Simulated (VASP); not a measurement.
# CsCuS2 (C2/c) in VASP: single point with PBE

Aim: the single point of CsCuS2 with PBE.

Everything below comes from runs of VASP 6.6.1. Logs are shortened: lines on timing, memory, paths and dates and some standing lists are left out, and cuts for length are marked.

## (1) The cell of the first run

Symmetry: C2/c, No. 15, monoclinic system. Conventional cell: a = 7.312 Å, b = 11.818 Å, c = 5.528 Å, α = 90.00°, β = 112.20°, γ = 90.00°. Cu (site symmetry 2) has 4 S at 2.21 to 2.37 Å and 2 Cu at 2.76 Å within 2.9 Å. Within 4.5 Å of Cs (site symmetry 2) lie 8 S at 3.39 to 3.69 Å and 5 Cu at 4.04 to 4.18 Å and 4 Cs at 4.41 to 4.42 Å. Within 2.9 Å of S (site symmetry 1) lie 2 Cu at 2.21 to 2.37 Å.

## (2) Single point, PBE

INCAR

```
  ALGO = Normal
  EDIFF = 1E-7
  ENCUT = 520
  GGA = PE
  ISIF = 2
  ISMEAR = 0
  LASPH = T
  LCHARG = F
  LREAL = F
  LWAVE = F
  NBANDS = 42
  NELM = 100
  PREC = Accurate
  SIGMA = 0.051
```

KPOINTS

```
k-points
0
Gamma
  5 5 6
```

POSCAR

```
CsCuS2
1.0
    3.6560974500      5.9090559500      0.0000000000
    3.6560974500     -5.9090559500      0.0000000000
    2.0887515200      0.0000000000     -5.1183432900
Cu Cs S
2 2 4
Direct
    0.0000000000      0.0000000000      0.7500000000
    0.0000000000      0.0000000000      0.2500000000
    0.3540000000      0.6460000000      0.7500000000
    0.6460000000      0.3540000000      0.2500000000
    0.2990000000      0.0790000000      0.9300000000
    0.9210000000      0.7010000000      0.5700000000
    0.7010000000      0.9210000000      0.0700000000
    0.0790000000      0.2990000000      0.4300000000
```

Potentials or basis: VASP PAW PBE potentials, release 64 (Cu, Cs_sv, S).

Launch:

```sh
cat potpaw_PBE.64/Cu/POTCAR potpaw_PBE.64/Cs_sv/POTCAR potpaw_PBE.64/S/POTCAR > POTCAR
mpirun -np 1 vasp_std > vasp.out
```

OUTCAR:

```text
EDIFF = 1E-7
   ENCUT = 520
   GGA = PE
   ISIF = 2
   ISMEAR = 0
   LASPH = T
   LREAL = F
   NELM = 100
   PREC = Accurate

 ion  position               nearest neighbor table
   1  0.000  0.000  0.750-   7 2.21   8 2.21   5 2.37   6 2.37   2 2.76   2 2.76
   2  0.000  0.000  0.250-   5 2.21   6 2.21   7 2.37   8 2.37   1 2.76   1 2.76
   3  0.354  0.646  0.750-
   4  0.646  0.354  0.250-
   5  0.299  0.079  0.930-   2 2.21   1 2.37
   6  0.921  0.701  0.570-   2 2.21   1 2.37
   7  0.701  0.921  0.070-   1 2.21   2 2.37
   8  0.079  0.299  0.430-   1 2.21   2 2.37

  LATTYP: Found a base centered monoclinic cell.
 ALAT       =     7.3121949000
 B/A-ratio  =     1.6162194884
 C/A-ratio  =     0.7560163656
 COS(beta)  =    -0.3778399051

  Lattice vectors:

 A1 = (  -3.6560974500,  -5.9090559500,   0.0000000000)
 A2 = (  -3.6560974500,   5.9090559500,   0.0000000000)
 A3 = (   2.0887515200,   0.0000000000,  -5.1183432900)

Analysis of symmetry for initial positions (statically):
=====================================================================
 Subroutine PRICEL returns:
 Original cell was already a primitive cell.

 Routine SETGRP: Setting up the symmetry group for a
 base centered monoclinic supercell.

 Subroutine GETGRP returns: Found  4 space group operations
 (whereof  2 operations were pure point group operations)
 out of a pool of  4 trial point group operations.

The static configuration has the point symmetry S_2 .
 The point group associated with its full space group is C_2h.

Analysis of symmetry for dynamics (positions and initial velocities):
=====================================================================
 Subroutine PRICEL returns:
 Original cell was already a primitive cell.

 Routine SETGRP: Setting up the symmetry group for a
 base centered monoclinic supercell.

 Subroutine GETGRP returns: Found  4 space group operations
 (whereof  2 operations were pure point group operations)
 out of a pool of  4 trial point group operations.

The dynamic configuration has the point symmetry S_2 .
 The point group associated with its full space group is C_2h.

 Subroutine INISYM returns: Found  4 space group operations
 (whereof  2 operations are pure point group operations),
 and found     1 'primitive' translations

[... 102 lines left out ...]
   LSORBIT =      F    spin-orbit coupling
   LASPH  =      T    aspherical Exc in radial PAW
   ENCUT  =  520.0 eV  38.22 Ry    6.18 a.u.  12.92 12.92 10.28*2*pi/ulx,y,z
   NELM   =    100;   NELMIN=  2; NELMDL= -5     # of ELM steps
   EDIFF  = 0.1E-06   stopping-criterion for ELM
   LREAL  =      F    real-space projection
   EDIFFG = 0.1E-05   stopping-criterion for IOM
   NSW    =      0    number of steps for IOM
   IBRION =     -1    ionic relax: 0-MD 1-quasi-New 2-CG
   NFREE  =      0    steps in history (QN), initial steepest desc. (CG)
   ISIF   =      2    stress and relaxation
   ISYM   =      2    0-nonsym 1-usesym 2-fastsym
   POTIM  = 0.5000    time-step for ionic-motion
   TEBEG  =    0.0;   TEEND  =   0.0 temperature during run
   PSTRESS=    0.0 pullay stress
   NELECT =      64.0000    total number of electrons
   NUPDOWN=      -1.0000    fix difference up-down
   EMIN   =  10.00;   EMAX   =-10.00  energy-range for DOS
   EFERMI =   0.00;   METHOD = LEGACY
   ISMEAR =     0;   SIGMA  =   0.05  broadening in eV -4-tet -1-fermi 0-gaus
   EFERMI_NEDOS =   21; number of points for ismear=-14 and -15
   IALGO  =     38    algorithm
   IMIX   =      4    mixing-type and parameters
     AMIX     =   0.40;   BMIX     =  1.00
     AMIX_MAG =   1.60;   BMIX_MAG =  1.00
  volume/ion in A,a.u.               =      27.64       186.55
  Fermi-wavevector in a.u.,A,eV,Ry     =   1.082854  2.046297 15.953809  1.172572
  Thomas-Fermi vector in A             =   2.218905
   LORBIT       =      0    0 simple, 1 ext, 2 COOP (PROOUT), +10 PAW based schemes
   GGA     = PE    functional components
   LHFCALC =     F    Hartree Fock is set to
   AEXX    =    0.0000 exact exchange contribution
   IVDW    =     0    specifies the selected vdW correction
   LEPSILON=     F    determine dielectric tensor
   LRPA    =     F    only Hartree local field effects (RPA)
 non-spin polarized calculation
 Gauss-broadening in eV      SIGMA  =   0.05
  energy-cutoff  :      520.00
  volume of cell :      221.15
 maximum number of plane-waves:      5973
 NGX is ok and might be reduce to    54
   NGX = 25   NGY = 25   NGZ = 21

 number of electron      64.0000026 magnetization

 Free energy of the ion-electron system (eV)
  ---------------------------------------------------
  ext. energy  EPLUGINS =         0.00000000
  ---------------------------------------------------
  free energy    TOTEN  =       -28.81593029 eV

  energy without entropy =      -28.80440509  energy(sigma->0) =      -28.81016769

 E-fermi :   1.9490     XC(G=0):  -8.7102

 val. band max:        1.9486088190   @ k =   0.4000   0.2000   0.5000
 cond. band min:       1.9512474829   @ k =   0.4000   0.2000   0.3333
 fundamental gap:      0.0026386639
 Fermi energy:         1.9490489904

 k-point     1 :       0.0000    0.0000    0.0000
  band No.  band energies     occupation
      1     -18.5874      2.00000
      2     -18.5115      2.00000
      3     -10.4005      2.00000
      4      -9.6098      2.00000
      5      -9.5656      2.00000
      6      -9.5429      2.00000
[... 1069 lines left out ...]
     41       8.4041      0.00000
     42       8.6046      0.00000

 [... further k-points ...]
[... 5 lines left out ...]
  --------------------------------------------------------------------------------------
  -------------------------------------------------------------------------------------
  Total       -0.7689833     -1.2368153      2.4676020      0.0000000      0.0000000      0.5975508
  in kB       -5.5709876     -8.9602508     17.8768263      0.0000000      0.0000000      4.3290253
  external PRESSURE =       1.1151960 kB  Pullay stress =       0.0000000 kB

 VOLUME and BASIS-vectors are now :
 -----------------------------------------------------------------------------
  energy-cutoff  :      520.00
  volume of cell :      221.15
      direct lattice vectors                 reciprocal lattice vectors
     3.656097450  5.909055950  0.000000000     0.136757843  0.084615885  0.055809690
     3.656097450 -5.909055950  0.000000000     0.136757843 -0.084615885  0.055809690
     2.088751520  0.000000000 -5.118343290     0.000000000  0.000000000 -0.195375719

 POSITION                                       TOTAL-FORCE (eV/Angst)
 -----------------------------------------------------------------------------------
      1.56656      0.00000     -3.83876        -0.000000      0.371419      0.000000
      0.52219      0.00000     -1.27959        -0.000000     -0.371419      0.000000
      5.22266     -1.72544     -3.83876        -0.000000      0.081886     -0.000000
      4.17829      1.72544     -1.27959        -0.000000     -0.081886      0.000000
      3.32454      1.29999     -4.76006        -0.562419     -0.340932      0.329208
      7.12078      1.29999     -2.91746         0.562419     -0.340932     -0.329208
      6.07640     -1.29999     -0.35828         0.562419      0.340932     -0.329208
      2.28017     -1.29999     -2.20089        -0.562419      0.340932      0.329208
 -----------------------------------------------------------------------------------
    total drift:                               -0.000000     -0.000000     -0.000000

  FREE ENERGIE OF THE ION-ELECTRON SYSTEM (eV)
  ---------------------------------------------------
  free  energy   TOTEN  =       -28.8159302909 eV

  energy  without entropy=      -28.8044050947  energy(sigma->0) =      -28.81016769
```

Wall time 8.4 min (1 thread of AMD EPYC 9R45 (Zen 5), shared host); peak memory 0.56 GiB.

Results:

```
Free energy            : -28.8159 eV
Pressure               : 0.1 GPa
Largest force          : 0.735 eV/Å
Band gap on the k mesh : zero (bands 32 and 33 overlap by 0.44 eV)
```

Forces in eV/Å, atoms in the order of the input:
```
Cu   0.000  0.371  0.000
Cu   0.000 -0.371  0.000
Cs   0.000  0.082  0.000
Cs   0.000 -0.082  0.000
S   -0.562 -0.341  0.329
S    0.562 -0.341 -0.329
S    0.562  0.341 -0.329
S   -0.562  0.341  0.329
```

Stress tensor (GPa, compression positive):
```
-0.56  0.00  0.43
 0.00 -0.90  0.00
 0.43  0.00  1.79
```

Caveat: spin-orbit coupling is left out, which moves the levels of the heavy elements. With open d or f shells a metallic result of PBE can be an artefact of self-interaction; +U or a hybrid may open a gap.
